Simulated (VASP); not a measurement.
# CoPtO2 (R-3m) in VASP: further runs

CoPtO2 is run at these levels: PBE; tasks: single point.

All numbers are computed with VASP 6.6.1; they aren't measurements. Logs are shortened: lines on timing, memory, paths and dates and some standing lists are left out, and cuts for length are marked.

## Step 1: The cell of the first run

The structure is trigonal, space group R-3m (No. 166). The conventional cell has a = 2.769 Å, b = 2.769 Å, c = 17.347 Å, α = 90.00°, β = 90.00°, γ = 120.00°. Within 2.5 Å of Co (site symmetry -3m) lie 6 O at 1.86 Å. Within 2.6 Å of Pt (site symmetry -3m) lie 2 O at 1.95 Å. O (site symmetry 3m) has 3 Co at 1.86 Å and 1 Pt at 1.95 Å and 3 O at 2.47 Å within 2.5 Å.

## Step 2: Single point, PBE (strain -0.030 along x and y, -0.030 along z)

Input file INCAR:

```
PREC     = Accurate       # precision mode
ENCUT    = 520            # plane-wave cutoff, eV
EDIFF    = 1E-7           # SCF threshold, eV
ISMEAR   = 0              # smearing method
SIGMA    = 0.15           # smearing width, eV
LREAL    = F              # projectors in reciprocal space
LASPH    = T              # aspherical terms in the spheres
NELM     = 80             # most SCF steps
ALGO     = Normal         # electronic algorithm
ISIF     = 2              # what is computed and relaxed
LWAVE    = F              # write WAVECAR
LCHARG   = T              # write CHGCAR
GGA      = PE             # functional
LELF     = T              # ELF
LVHAR    = T            
NBANDS   = 24             # bands
```

Input file KPOINTS:

```
Automatic mesh
0
Gamma
  18 18 18
```

Input file POSCAR:

```
CoPtO2
1.0
    1.3845731292      0.7993836689      5.7822521208
   -1.3845731292      0.7993836689      5.7822521208
    0.0000000000     -1.5987673378      5.7822521208
Co Pt O
1 1 2
Direct
    0.5000000000      0.5000000000      0.5000000000
    0.0000000000      0.0000000000      0.0000000000
    0.8876528272      0.8876528272      0.8876528272
    0.1123471728      0.1123471728      0.1123471728
```

Potentials or basis: VASP PAW PBE potentials, release 64 (Co, Pt, O).

Started as:

```
$ cat potpaw_PBE.64/Co/POTCAR potpaw_PBE.64/Pt/POTCAR potpaw_PBE.64/O/POTCAR > POTCAR
$ mpirun -np 1 vasp_std > vasp.out
```

OUTCAR:

```text
PREC = Accurate
   ENCUT = 520
   EDIFF = 1E-7
   ISMEAR = 0
   LREAL = F
   LASPH = T
   NELM = 80
   ISIF = 2
   GGA = PE

 ion  position               nearest neighbor table
   1  0.500  0.500  0.500-   4 1.86   4 1.86   3 1.86   3 1.86   4 1.86   3 1.86   2 3.30   2 3.30
                             2 3.30   2 3.30   2 3.30   2 3.30
   2  0.000  0.000  0.000-   3 1.95   4 1.95   1 3.30   1 3.30   1 3.30   1 3.30   1 3.30   1 3.30

   3  0.888  0.888  0.888-   1 1.86   1 1.86   1 1.86   2 1.95
   4  0.112  0.112  0.112-   1 1.86   1 1.86   1 1.86   2 1.95

  LATTYP: Found a trigonal (rhomboedric) cell.
 ALAT       =     5.9992079968
 COS(alpha) =     0.8934695027

  Lattice vectors:

 A1 = (   1.3845731292,   0.7993836689,   5.7822521208)
 A2 = (  -1.3845731292,   0.7993836689,   5.7822521208)
 A3 = (   0.0000000000,  -1.5987673378,   5.7822521208)

Analysis of symmetry for initial positions (statically):
=====================================================================
 Subroutine PRICEL returns:
 Original cell was already a primitive cell.

 Routine SETGRP: Setting up the symmetry group for a
 trigonal (rhombohedral) supercell.

 Subroutine GETGRP returns: Found 12 space group operations
 (whereof 12 operations were pure point group operations)
 out of a pool of 12 trial point group operations.

The static configuration has the point symmetry D_3d.

Analysis of symmetry for dynamics (positions and initial velocities):
=====================================================================
 Subroutine PRICEL returns:
 Original cell was already a primitive cell.

 Routine SETGRP: Setting up the symmetry group for a
 trigonal (rhombohedral) supercell.

 Subroutine GETGRP returns: Found 12 space group operations
 (whereof 12 operations were pure point group operations)
 out of a pool of 12 trial point group operations.

The dynamic configuration has the point symmetry D_3d.

 Subroutine INISYM returns: Found 12 space group operations
 (whereof 12 operations are pure point group operations),
 and found     1 'primitive' translations

----------------------------------------------------------------------------------------

                                     Primitive cell

  volume of cell :      38.3990

  direct lattice vectors                    reciprocal lattice vectors
     1.384573129  0.799383669  5.782252121     0.361122132  0.208493960  0.057647665
    -1.384573129  0.799383669  5.782252121    -0.361122132  0.208493960  0.057647665
     0.000000000 -1.598767338  5.782252121     0.000000000 -0.416987920  0.057647665

  length of vectors
     5.999207997  5.999207997  5.999207997     0.420953891  0.420953891  0.420953891

  position of ions in fractional coordinates (direct lattice)
     0.500000000  0.500000000  0.500000000
     0.000000000  0.000000000  0.000000000
     0.887652827  0.887652827  0.887652827
     0.112347173  0.112347173  0.112347173

  ion indices of the primitive-cell ions
   primitive index   ion index
                 1           1
                 2           2
                 3           3
                 4           4

----------------------------------------------------------------------------------------

 KPOINTS: Automatic mesh

Automatic generation of k-mesh.
 Grid dimensions read from file:
 generate k-points for:   18   18   18

 Generating k-lattice:

  Cartesian coordinates                     Fractional coordinates (reciprocal lattice)
     0.020062341  0.011582998  0.003202648     0.055555556  0.000000000  0.000000000
    -0.020062341  0.011582998  0.003202648     0.000000000  0.055555556  0.000000000
     0.000000000 -0.023165996  0.003202648     0.000000000  0.000000000  0.055555556

  Length of vectors
     0.023386327  0.023386327  0.023386327

  Shift w.r.t. Gamma in fractional coordinates (k-lattice)
     0.000000000  0.000000000  0.000000000

 Subroutine IBZKPT returns following result:
 ===========================================

 Found    580 irreducible k-points:

 Following reciprocal coordinates:
            Coordinates               Weight
  0.000000  0.000000  0.000000      1.000000
  0.055556  0.000000  0.000000      6.000000
  0.111111  0.000000  0.000000      6.000000
  0.166667  0.000000 -0.000000      6.000000
  0.222222  0.000000 -0.000000      6.000000
  0.277778  0.000000  0.000000      6.000000
[... 16 lines left out ...]
 -0.277778  0.055556  0.000000     12.000000
 -0.222222  0.055556 -0.000000     12.000000
 [... further k-points ...]
   k-points           NKPTS =    580   k-points in BZ     NKDIM =    580   number of bands    NBANDS=     24
   number of dos      NEDOS =    301   number of ions     NIONS =      4
   total plane-waves  NPLWV = 110592
   dimension x,y,z NGX =    48 NGY =   48 NGZ =   48
   dimension x,y,z NGXF=    96 NGYF=   96 NGZF=   96
   ions per type =               1   1   2
   NGX,Y,Z   is equivalent  to a cutoff of  13.30, 13.30, 13.30 a.u.
   NGXF,Y,Z  is equivalent  to a cutoff of  26.60, 26.60, 26.60 a.u.
 SYSTEM =  unknown system
   PREC   = accura    normal or accurate (medium, high low for compatibility)
   ISTART =      0    job   : 0-new  1-cont  2-samecut
   ICHARG =      2    charge: 1-file 2-atom 10-const
   ISPIN  =      1    spin polarized calculation?
   LNONCOLLINEAR =      F non collinear calculations
   LSORBIT =      F    spin-orbit coupling
   LASPH  =      T    aspherical Exc in radial PAW
   ENCUT  =  520.0 eV  38.22 Ry    6.18 a.u.  11.15 11.15 11.15*2*pi/ulx,y,z
   NELM   =     80;   NELMIN=  2; NELMDL= -5     # of ELM steps
   EDIFF  = 0.1E-06   stopping-criterion for ELM
   LREAL  =      F    real-space projection
   EDIFFG = 0.1E-05   stopping-criterion for IOM
   NSW    =      0    number of steps for IOM
   IBRION =     -1    ionic relax: 0-MD 1-quasi-New 2-CG
   NFREE  =      0    steps in history (QN), initial steepest desc. (CG)
   ISIF   =      2    stress and relaxation
   ISYM   =      2    0-nonsym 1-usesym 2-fastsym
   POTIM  = 0.5000    time-step for ionic-motion
   TEBEG  =    0.0;   TEEND  =   0.0 temperature during run
   PSTRESS=    0.0 pullay stress
   NELECT =      31.0000    total number of electrons
   NUPDOWN=      -1.0000    fix difference up-down
   EMIN   =  10.00;   EMAX   =-10.00  energy-range for DOS
   EFERMI =   0.00;   METHOD = LEGACY
   ISMEAR =     0;   SIGMA  =   0.15  broadening in eV -4-tet -1-fermi 0-gaus
   EFERMI_NEDOS =   21; number of points for ismear=-14 and -15
   IALGO  =     38    algorithm
   IMIX   =      4    mixing-type and parameters
     AMIX     =   0.40;   BMIX     =  1.00
     AMIX_MAG =   1.60;   BMIX_MAG =  1.00
  volume/ion in A,a.u.               =       9.60        64.78
  Fermi-wavevector in a.u.,A,eV,Ry     =   1.524365  2.880632 31.615696  2.323688
  Thomas-Fermi vector in A             =   2.632682
   LORBIT       =      0    0 simple, 1 ext, 2 COOP (PROOUT), +10 PAW based schemes
   GGA     = PE    functional components
   LHFCALC =     F    Hartree Fock is set to
   AEXX    =    0.0000 exact exchange contribution
   IVDW    =     0    specifies the selected vdW correction
   LEPSILON=     F    determine dielectric tensor
   LRPA    =     F    only Hartree local field effects (RPA)
 non-spin polarized calculation
 Gauss-broadening in eV      SIGMA  =   0.15
  energy-cutoff  :      520.00
  volume of cell :       38.40
 maximum number of plane-waves:      1053
 NGX is ok and might be reduce to    48
   NGX = 23   NGY = 23   NGZ = 23

 number of electron      31.0000004 magnetization

 Free energy of the ion-electron system (eV)
  ---------------------------------------------------
  ext. energy  EPLUGINS =         0.00000000
  ---------------------------------------------------
  free energy    TOTEN  =       -26.15861667 eV

  energy without entropy =      -26.15325410  energy(sigma->0) =      -26.15593539

 E-fermi :   9.8897     XC(G=0): -13.0823

 val. band max:        9.8137818101   @ k =  -0.3333   0.5000   0.2778
 cond. band min:       9.9535962054   @ k =  -0.2778   0.2222   0.2222
 fundamental gap:      0.1398143952
 Fermi energy:         9.8897391561

 k-point     1 :       0.0000    0.0000    0.0000
  band No.  band energies     occupation
      1     -12.4926      2.00000
      2     -10.3085      2.00000
      3      -0.5482      2.00000
      4       2.2453      2.00000
      5       2.7252      2.00000
      6       2.7252      2.00000
[... 16 lines left out ...]
     23      25.4721      0.00000
     24      27.5318      0.00000

 k-point     2 :       0.0556    0.0000    0.0000
  band No.  band energies     occupation
      1     -12.4526      2.00000
      2     -10.3062      2.00000
      3      -0.4989      2.00000
      4       2.3409      2.00000
      5       2.6062      2.00000
      6       2.7447      2.00000
[... 16 lines left out ...]
     23      25.5869      0.00000
     24      27.0892      0.00000

 k-point     3 :       0.1111    0.0000    0.0000
  band No.  band energies     occupation
      1     -12.3348      2.00000
      2     -10.2995      2.00000
      3      -0.3570      2.00000
      4       2.3236      2.00000
      5       2.6120      2.00000
      6       2.8009      2.00000
[... 16 lines left out ...]
     23      25.7782      0.00000
     24      26.1457      0.00000
[... 514 lines left out ...]
 k-point    23 :      -0.2778    0.0556    0.0000
  band No.  band energies     occupation
      1     -11.4791      2.00000
      2     -10.2724      2.00000
      3       0.5081      2.00000
      4       1.3502      2.00000
      5       2.6982      2.00000
      6       3.1625      2.00000
[... 16 lines left out ...]
     23      23.4395      0.00000
     24      25.2802      0.00000

 k-point    24 :      -0.2222    0.0556   -0.0000
  band No.  band energies     occupation
      1     -11.7581      2.00000
      2     -10.2677      2.00000
      3       0.2495      2.00000
      4       1.5638      2.00000
      5       2.9427      2.00000
      6       3.1923      2.00000
[... 16 lines left out ...]
     23      23.8630      0.00000
     24      24.6479      0.00000

 [... further k-points ...]

------------------------ aborting loop because EDIFF is reached ----------------------------------------

  FORCE on cell =-STRESS in cart. coord.  units (eV):
  Direction    XX          YY          ZZ          XY          YZ          ZX
  --------------------------------------------------------------------------------------
  -------------------------------------------------------------------------------------
  Total        5.8750774      5.8750774      8.3144555      0.0000000      0.0000000      0.0000000
  in kB      245.1346651    245.1346651    346.9164936      0.0000000      0.0000000      0.0000000
  external PRESSURE =     279.0619413 kB  Pullay stress =       0.0000000 kB

 VOLUME and BASIS-vectors are now :
 -----------------------------------------------------------------------------
  energy-cutoff  :      520.00
  volume of cell :       38.40
      direct lattice vectors                 reciprocal lattice vectors
     1.384573129  0.799383669  5.782252121     0.361122132  0.208493960  0.057647665
    -1.384573129  0.799383669  5.782252121    -0.361122132  0.208493960  0.057647665
     0.000000000 -1.598767338  5.782252121     0.000000000 -0.416987920  0.057647665

 POSITION                                       TOTAL-FORCE (eV/Angst)
 -----------------------------------------------------------------------------------
      0.00000      0.00000      8.67338         0.000000     -0.000000      0.000000
      0.00000      0.00000      0.00000         0.000000     -0.000000      0.000000
      0.00000      0.00000     15.39790         0.000000     -0.000000      0.133064
      0.00000      0.00000      1.94886         0.000000      0.000000     -0.133064
 -----------------------------------------------------------------------------------
    total drift:                               -0.000000     -0.000000      0.000000

  FREE ENERGIE OF THE ION-ELECTRON SYSTEM (eV)
  ---------------------------------------------------
  free  energy   TOTEN  =       -26.1586166657 eV

  energy  without entropy=      -26.1532541048  energy(sigma->0) =      -26.15593539
```

Wall time 20 min (1 thread of Intel Xeon 6975P-C (Granite Rapids), shared host); peak memory 0.77 GiB.

What came out:

- Free energy: -26.1586 eV
- Pressure: 27.9 GPa
- Largest force: 0.133 eV/Å
- Band gap on the k mesh: zero (an odd number of electrons rules out a gap without spin polarisation)

Forces in eV/Å, atoms in the order of the input:
```
Co   0.000  0.000  0.000
Pt   0.000  0.000  0.000
O    0.000  0.000  0.133
O    0.000  0.000 -0.133
```

Caveat: the cell differs from its parent crystal (strain -0.030 along x and y, -0.030 along z); the stress differs along the axes, from 25 to 35 GPa; spin-orbit coupling is left out, which moves the levels of the heavy elements; an odd number of electrons without spin polarisation forces a metal; a magnetic or distorted state may lie lower; the run has no spin polarisation; semilocal functionals often make such compounds metallic where correlation or magnetic order opens a gap, which also shifts bond lengths. Spin polarisation is off, so any magnetic state and its effect on volume and gap are missing.

## Step 3: Single point, PBE (strain -0.030 along x and y, -0.015 along z)

Input file INCAR:

```
SYSTEM = CoPtO2
PREC     = Accurate       ! precision mode
ENCUT    = 520            ! plane-wave cutoff, eV
EDIFF    = 1E-7           ! SCF threshold, eV
ISMEAR   = 0              ! smearing method
SIGMA    = 0.15           ! smearing width, eV
LREAL    = .False.        ! projectors in reciprocal space
LASPH    = .True.         ! aspherical terms in the spheres
NELM     = 80             ! most SCF steps
ALGO     = Normal         ! electronic algorithm
ISIF     = 2              ! what is computed and relaxed
LWAVE    = .False.        ! write WAVECAR
LCHARG   = .True.         ! write CHGCAR
GGA      = PE             ! functional
LELF     = .True.         ! ELF
LVHAR    = .True.       
NBANDS   = 24             ! bands
```

Input file KPOINTS:

```
Automatic mesh
0
Gamma
  18 18 18
  0 0 0
```

Input file POSCAR:

```
CoPtO2
1.0
    1.3845731292      0.7993836689      5.8716683907
   -1.3845731292      0.7993836689      5.8716683907
    0.0000000000     -1.5987673378      5.8716683907
Co Pt O
1 1 2
Direct
    0.5000000000      0.5000000000      0.5000000000
    0.0000000000      0.0000000000      0.0000000000
    0.8876528272      0.8876528272      0.8876528272
    0.1123471728      0.1123471728      0.1123471728
```

Potentials or basis: VASP PAW PBE potentials, release 64 (Co, Pt, O).

Started as:

```
$ cat potpaw_PBE.64/Co/POTCAR potpaw_PBE.64/Pt/POTCAR potpaw_PBE.64/O/POTCAR > POTCAR
$ mpirun -np 1 vasp_std > vasp.out
```

Wall time 20 min (1 thread of Intel Xeon 6975P-C (Granite Rapids), shared host); peak memory 0.78 GiB.

The run converged. Its results:

| Quantity | Value |
| --- | --- |
| Free energy | -26.2622 eV |
| Pressure | 21.4 GPa |
| Largest force | 0.393 eV/Å |
| Band gap on the k mesh | zero (an odd number of electrons rules out a gap without spin polarisation) |

Forces on the atoms (eV/Å):
```
Co   0.000  0.000  0.000
Pt   0.000  0.000  0.000
O    0.000  0.000  0.393
O    0.000  0.000 -0.393
```

Stress tensor (GPa, compression positive):
```
21.51  0.00  0.00
 0.00 21.51  0.00
 0.00  0.00 21.12
```

Levels at points of the mesh, in eV from the Fermi level:
| k point | band 14 | band 15 | band 16 | band 17 | band 18 | band 19 |
| --- | --- | --- | --- | --- | --- | --- |
| (0.00, 0.00, 0.00) | -1.75 | -1.75 | -1.75 | 1.91 | 1.91 | 2.90 |
| (0.50, 0.00, 0.00) | -1.15 | 0.09 | 1.10 | 1.34 | 1.36 | 2.40 |
| (0.50, 0.50, 0.00) | -1.18 | 0.09 | 0.20 | 1.79 | 2.36 | 2.38 |
| (0.50, 0.50, 0.50) | -1.04 | -0.84 | -0.84 | 1.45 | 1.45 | 4.02 |

Caveat: the cell differs from its parent crystal (strain -0.030 along x and y, -0.015 along z); the cell stands under pressure; spin-orbit coupling is left out, which moves the levels of the heavy elements; an odd number of electrons without spin polarisation forces a metal; a magnetic or distorted state may lie lower; the run has no spin polarisation; semilocal functionals often make such compounds metallic where correlation or magnetic order opens a gap, which also shifts bond lengths.

The gap in the log of VASP goes by the Fermi energy; the results here count the filled bands.